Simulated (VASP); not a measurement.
# CF4 in VASP: notebook

Runs on CF4. Level: PBE+D3(BJ). Tasks: single point.

Program: VASP 6.6.1. These are calculated values, not measurements. Logs are shortened: lines on timing, memory, paths and dates and some standing lists are left out, and cuts for length are marked.

**1. The cell of the first run**

The cell holds a disordered packing, 40 atoms: a = 8.996 Å, b = 8.996 Å, c = 8.996 Å, α = 90.00°, β = 90.00°, γ = 90.00°.

**2. Single point, PBE+D3(BJ)**

INCAR reads:

```
SYSTEM = CF4
ALGO = Normal
EDIFF = 1E-7
ENCUT = 520
GGA = PE
ISIF = 2
ISMEAR = -1
IVDW = 12
LASPH = .True.
LCHARG = .False.
LREAL = Auto
LWAVE = .False.
NBANDS = 154
NELM = 60
PREC = Accurate
SIGMA = 0.02
```

KPOINTS reads:

```
k-points
0
Gamma
  1 1 1
  0 0 0
```

POSCAR reads:

```
CF4
1.0
    8.9958830000      0.0000000000      0.0000000000
    0.0000000000      8.9958830000      0.0000000000
    0.0000000000      0.0000000000      8.9958830000
C F
8 32
Direct
    1.0436239879      0.3320297212      0.6450708955
    0.4572019033      0.5926496998      0.9900720180
    0.0688977281      0.2964853435      0.1692877372
    0.2376190436      0.8990047065      0.5571156538
    0.8173044433      0.6700935388      0.4564865561
    0.9511472313      0.8311505737      0.0315919201
    0.5179786961      0.1218173207      0.1657265346
    0.6422846395      0.1083686974      0.7045056546
    0.9394480634      0.3145840455      0.5403302800
    1.0657837517      0.2027215490      0.7141219654
    1.1702708857      0.3770626685      0.5823290520
    0.9979854383      0.4339753510      0.7432097592
    0.5139411863      0.6912400651      0.8936553098
    0.5640333616      0.5455962136      1.0819294301
    0.3489881754      0.6570609001      1.0694735400
    0.4015269236      0.4762004903      0.9146650067
    0.1433304550      0.4233991372      0.1923806649
   -0.0770421161      0.3207647985      0.1840725028
    0.0967968860      0.2471507925      0.0320595062
    0.1128930850      0.1947634706      0.2689254570
    0.2710986360      0.9392626088      0.6964755436
    0.0926157464      0.9198846873      0.5326948164
    0.3159395866      0.9818964170      0.4614053037
    0.2711367355      0.7552726075      0.5375455791
    0.7938026497      0.7982285178      0.3850827341
    0.9591958759      0.6290551152      0.4384485730
    0.7889208909      0.6879904295      0.6012652359
    0.7280187525      0.5652118515      0.4009386165
    1.0358214667      0.8640355944     -0.0860648735
    0.9434682664      0.9490679720      0.1216007157
    0.8146113628      0.7949925641     -0.0142873739
    1.0106655581      0.7166104846      0.1050356150
    0.6364258905      0.1787845960      0.0965432357
    0.4726296669      0.2157540921      0.2716507946
    0.4084046341      0.1014781610      0.0672745365
    0.5542695227     -0.0086606102      0.2270614309
    0.7323696355      0.1963808423      0.7835190294
    0.5956600567     -0.0037737128      0.7899894478
    0.5253869626      0.1868872563      0.6571551322
    0.7162228345      0.0540079424      0.5875731630
```

Potentials or basis: VASP PAW PBE potentials, release 64 (C, F).

Launch:

```
$ cat potpaw_PBE.64/C/POTCAR potpaw_PBE.64/F/POTCAR > POTCAR
$ mpirun -np 1 vasp_gam > vasp.out
```

OUTCAR:

```text
SYSTEM = CF4
   EDIFF = 1E-7
   ENCUT = 520
   GGA = PE
   ISIF = 2
   ISMEAR = -1
   IVDW = 12
   LASPH = .True.
   LREAL = Auto
   NELM = 60
   PREC = Accurate
 IVDW          = 12

 ion  position               nearest neighbor table
   1  0.044  0.332  0.645-  10 1.33  11 1.33  12 1.34   9 1.34
   2  0.457  0.593  0.990-  14 1.34  15 1.34  13 1.34  16 1.34
   3  0.069  0.296  0.169-  19 1.34  18 1.34  17 1.34  20 1.34
   4  0.238  0.899  0.557-  22 1.34  21 1.34  24 1.34  23 1.34
   5  0.817  0.670  0.456-  28 1.34  25 1.34  27 1.34  26 1.34
   6  0.951  0.831  0.032-  31 1.34  32 1.34  30 1.34  29 1.34
   7  0.518  0.122  0.166-  33 1.34  34 1.34  36 1.34  35 1.34
   8  0.642  0.108  0.705-  38 1.34  39 1.34  40 1.34  37 1.34
   9  0.939  0.315  0.540-   1 1.34
  10  0.066  0.203  0.714-   1 1.33
  11  0.170  0.377  0.582-   1 1.33
  12  0.998  0.434  0.743-   1 1.34
  13  0.514  0.691  0.894-   2 1.34
  14  0.564  0.546  0.082-   2 1.34
[... 24 lines left out ...]
  39  0.525  0.187  0.657-   8 1.34
  40  0.716  0.054  0.588-   8 1.34

  LATTYP: Found a simple cubic cell.
 ALAT       =     8.9958830000

  Lattice vectors:

 A1 = (   8.9958830000,   0.0000000000,   0.0000000000)
 A2 = (   0.0000000000,   8.9958830000,   0.0000000000)
 A3 = (   0.0000000000,   0.0000000000,   8.9958830000)

Analysis of symmetry for initial positions (statically):
=====================================================================
 Subroutine PRICEL returns:
 Original cell was already a primitive cell.

 Routine SETGRP: Setting up the symmetry group for a
 simple cubic supercell.

 Subroutine GETGRP returns: Found  1 space group operations
 (whereof  1 operations were pure point group operations)
 out of a pool of 48 trial point group operations.

The static configuration has the point symmetry C_1 .

Analysis of symmetry for dynamics (positions and initial velocities):
=====================================================================
 Subroutine PRICEL returns:
 Original cell was already a primitive cell.

 Routine SETGRP: Setting up the symmetry group for a
 simple cubic supercell.

 Subroutine GETGRP returns: Found  1 space group operations
 (whereof  1 operations were pure point group operations)
 out of a pool of 48 trial point group operations.

The dynamic configuration has the point symmetry C_1 .

 Subroutine INISYM returns: Found  1 space group operations
 (whereof  1 operations are pure point group operations),
 and found     1 'primitive' translations

----------------------------------------------------------------------------------------

                                     Primitive cell

  volume of cell :     728.0000

  direct lattice vectors                    reciprocal lattice vectors
     8.995883000  0.000000000  0.000000000     0.111161962  0.000000000  0.000000000
     0.000000000  8.995883000  0.000000000     0.000000000  0.111161962  0.000000000
     0.000000000  0.000000000  8.995883000     0.000000000  0.000000000  0.111161962

  length of vectors
     8.995883000  8.995883000  8.995883000     0.111161962  0.111161962  0.111161962

  position of ions in fractional coordinates (direct lattice)
     0.043623988  0.332029721  0.645070895
     0.457201903  0.592649700  0.990072018
     0.068897728  0.296485344  0.169287737
     0.237619044  0.899004707  0.557115654
     0.817304443  0.670093539  0.456486556
     0.951147231  0.831150574  0.031591920
[... 32 lines left out ...]
     0.525386963  0.186887256  0.657155132
     0.716222835  0.054007942  0.587573163

  ion indices of the primitive-cell ions
   primitive index   ion index
                 1           1
                 2           2
                 3           3
                 4           4
                 5           5
                 6           6
[... 32 lines left out ...]
                39          39
                40          40

----------------------------------------------------------------------------------------

 KPOINTS: k-points

Automatic generation of k-mesh.
 Grid dimensions read from file:
 generate k-points for:    1    1    1

 Generating k-lattice:

  Cartesian coordinates                     Fractional coordinates (reciprocal lattice)
     0.111161962  0.000000000  0.000000000     1.000000000  0.000000000  0.000000000
     0.000000000  0.111161962  0.000000000     0.000000000  1.000000000  0.000000000
     0.000000000  0.000000000  0.111161962     0.000000000  0.000000000  1.000000000

  Length of vectors
     0.111161962  0.111161962  0.111161962

  Shift w.r.t. Gamma in fractional coordinates (k-lattice)
     0.000000000  0.000000000  0.000000000

 Subroutine IBZKPT returns following result:
 ===========================================

 Found      1 irreducible k-points:

 Following reciprocal coordinates:
            Coordinates               Weight
  0.000000  0.000000  0.000000      1.000000
   k-points           NKPTS =      1   k-points in BZ     NKDIM =      1   number of bands    NBANDS=    154
   number of dos      NEDOS =    301   number of ions     NIONS =     40
   total plane-waves  NPLWV = 343000
   dimension x,y,z NGX =    70 NGY =   70 NGZ =   70
   dimension x,y,z NGXF=   140 NGYF=  140 NGZF=  140
   ions per type =               8  32
   NGX,Y,Z   is equivalent  to a cutoff of  12.94, 12.94, 12.94 a.u.
   NGXF,Y,Z  is equivalent  to a cutoff of  25.87, 25.87, 25.87 a.u.
 SYSTEM =  CF4
   PREC   = accura    normal or accurate (medium, high low for compatibility)
   ISTART =      0    job   : 0-new  1-cont  2-samecut
   ICHARG =      2    charge: 1-file 2-atom 10-const
   ISPIN  =      1    spin polarized calculation?
   LNONCOLLINEAR =      F non collinear calculations
   LSORBIT =      F    spin-orbit coupling
   LASPH  =      T    aspherical Exc in radial PAW
   ENCUT  =  520.0 eV  38.22 Ry    6.18 a.u.  16.73 16.73 16.73*2*pi/ulx,y,z
   NELM   =     60;   NELMIN=  2; NELMDL= -5     # of ELM steps
   EDIFF  = 0.1E-06   stopping-criterion for ELM
   LREAL  =      T    real-space projection
   EDIFFG = 0.1E-05   stopping-criterion for IOM
   NSW    =      0    number of steps for IOM
   IBRION =     -1    ionic relax: 0-MD 1-quasi-New 2-CG
   NFREE  =      0    steps in history (QN), initial steepest desc. (CG)
   ISIF   =      2    stress and relaxation
   ISYM   =      2    0-nonsym 1-usesym 2-fastsym
   POTIM  = 0.5000    time-step for ionic-motion
   TEBEG  =    0.0;   TEEND  =   0.0 temperature during run
   PSTRESS=    0.0 pullay stress
   NELECT =     256.0000    total number of electrons
   NUPDOWN=      -1.0000    fix difference up-down
   EMIN   =  10.00;   EMAX   =-10.00  energy-range for DOS
   EFERMI =   0.00;   METHOD = LEGACY
   ISMEAR =    -1;   SIGMA  =   0.02  broadening in eV -4-tet -1-fermi 0-gaus
   EFERMI_NEDOS =   21; number of points for ismear=-14 and -15
   IALGO  =     38    algorithm
   IMIX   =      4    mixing-type and parameters
     AMIX     =   0.40;   BMIX     =  1.00
     AMIX_MAG =   1.60;   BMIX_MAG =  1.00
  volume/ion in A,a.u.               =      18.20       122.82
  Fermi-wavevector in a.u.,A,eV,Ry     =   1.155521  2.183617 18.166878  1.335228
  Thomas-Fermi vector in A             =   2.292148
   LORBIT       =      0    0 simple, 1 ext, 2 COOP (PROOUT), +10 PAW based schemes
   GGA     = PE    functional components
   LHFCALC =     F    Hartree Fock is set to
   AEXX    =    0.0000 exact exchange contribution
   IVDW    =    12    specifies the selected vdW correction
   LEPSILON=     F    determine dielectric tensor
   LRPA    =     F    only Hartree local field effects (RPA)
 non-spin polarized calculation
  energy-cutoff  :      520.00
  volume of cell :      728.00
 maximum number of plane-waves:      9775
 NGX is ok and might be reduce to    70
   NGX = 33   NGY = 33   NGZ = 33

 number of electron     256.0000019 magnetization

 Free energy of the ion-electron system (eV)
  ---------------------------------------------------
  ext. energy  EPLUGINS =         0.00000000
  ---------------------------------------------------
  free energy    TOTEN  =      -204.88684369 eV

  energy without entropy =     -204.88684369  energy(sigma->0) =     -204.88684369

 E-fermi :  -5.9051     XC(G=0):  -6.6559

 val. band max:       -6.4042198962   @ k =   0.0000   0.0000   0.0000
 cond. band min:       2.4129484388   @ k =   0.0000   0.0000   0.0000
 fundamental gap:      8.8171683350
 Fermi energy:        -5.9050692161

 k-point     1 :       0.0000    0.0000    0.0000
  band No.  band energies     occupation
      1     -30.8826      2.00000
      2     -30.8696      2.00000
      3     -30.8486      2.00000
      4     -30.8363      2.00000
      5     -30.8220      2.00000
      6     -30.8160      2.00000
[... 132 lines left out ...]
    139       5.7527      0.00000
    140       5.7862      0.00000
 [bands above 140 left out]

------------------------ aborting loop because EDIFF is reached ----------------------------------------

 Edisp (eV)   -1.14505

 E8    (eV) :    -0.2574

  FORCE on cell =-STRESS in cart. coord.  units (eV):
  Direction    XX          YY          ZZ          XY          YZ          ZX
  --------------------------------------------------------------------------------------
  -------------------------------------------------------------------------------------
  Total       4.14270     3.71629     3.67735     0.07235    -0.19078    -0.14606
  in kB       9.11723     8.17879     8.09308     0.15923    -0.41987    -0.32144
  external pressure =        8.46 kB  Pullay stress =        0.00 kB

 VOLUME and BASIS-vectors are now :
 -----------------------------------------------------------------------------
  energy-cutoff  :      520.00
  volume of cell :      728.00
      direct lattice vectors                 reciprocal lattice vectors
     8.995883000  0.000000000  0.000000000     0.111161962  0.000000000  0.000000000
     0.000000000  8.995883000  0.000000000     0.000000000  0.111161962  0.000000000
     0.000000000  0.000000000  8.995883000     0.000000000  0.000000000  0.111161962

 POSITION                                       TOTAL-FORCE (eV/Angst)
 -----------------------------------------------------------------------------------
      0.39244      2.98690      5.80298        -0.037958      0.019745      0.007167
      4.11293      5.33141      8.90657        -0.054533      0.017573     -0.111409
      0.61980      2.66715      1.52289         0.018662      0.022917      0.087576
      2.13759      8.08734      5.01175         0.079207     -0.019500      0.061565
      7.35238      6.02808      4.10650         0.034515     -0.004073     -0.010487
      8.55641      7.47693      0.28420         0.004604      0.007707     -0.018582
[... 32 lines left out ...]
      4.72632      1.68122      5.91169        -0.301794      0.227543     -0.117550
      6.44306      0.48585      5.28574         0.182821     -0.141089     -0.313584
 -----------------------------------------------------------------------------------
    total drift:                                0.017302     -0.003472     -0.003818

  FREE ENERGIE OF THE ION-ELECTRON SYSTEM (eV)
  ---------------------------------------------------
  free  energy   TOTEN  =      -206.0318922569 eV

  energy  without entropy=     -206.0318922569  energy(sigma->0) =     -206.03189226
```

Wall time 98 s (1 thread of Intel Xeon 6975P-C (Granite Rapids), shared host); peak memory 0.64 GiB.

Results:

```
Free energy                : -206.0319 eV
Pressure                   : 0.8 GPa
Largest force              : 0.487 eV/Å
Band gap on the k mesh     : 8.82 eV
Dispersion energy per atom : -0.029 eV
```

Forces in eV/Å, atoms in the order of the input:
```
C   -0.038  0.020  0.007
C   -0.055  0.018 -0.111
C    0.019  0.023  0.088
C    0.079 -0.019  0.062
C    0.035 -0.004 -0.010
C    0.005  0.008 -0.019
C    0.016 -0.010  0.018
C   -0.021  0.004 -0.042
F   -0.284 -0.042 -0.307
F    0.088 -0.405  0.230
F    0.414  0.147 -0.211
F   -0.120  0.294  0.294
F    0.034  0.104 -0.124
F    0.284 -0.141  0.200
F   -0.198  0.131  0.082
F   -0.074 -0.115 -0.065
F    0.133  0.234  0.066
F   -0.318  0.085  0.065
F    0.105 -0.139 -0.353
F    0.082 -0.186  0.171
F    0.073  0.040  0.234
F   -0.408  0.065 -0.057
F    0.176  0.150 -0.187
F    0.090 -0.278 -0.035
F   -0.092  0.348 -0.202
F    0.342 -0.115 -0.043
F   -0.086  0.050  0.400
F   -0.259 -0.289 -0.156
F    0.233  0.091 -0.323
F   -0.025  0.335  0.250
F   -0.400 -0.103 -0.141
F    0.171 -0.333  0.203
F    0.325  0.152 -0.167
F   -0.114  0.247  0.275
F   -0.320 -0.059 -0.259
F    0.105 -0.332  0.147
F    0.249  0.265  0.224
F   -0.126 -0.326  0.230
F   -0.302  0.228 -0.118
F    0.183 -0.141 -0.314
```

Caveat: the k points lie up to 0.70 Å⁻¹ apart.

(Part 1 of 3 ends here.)
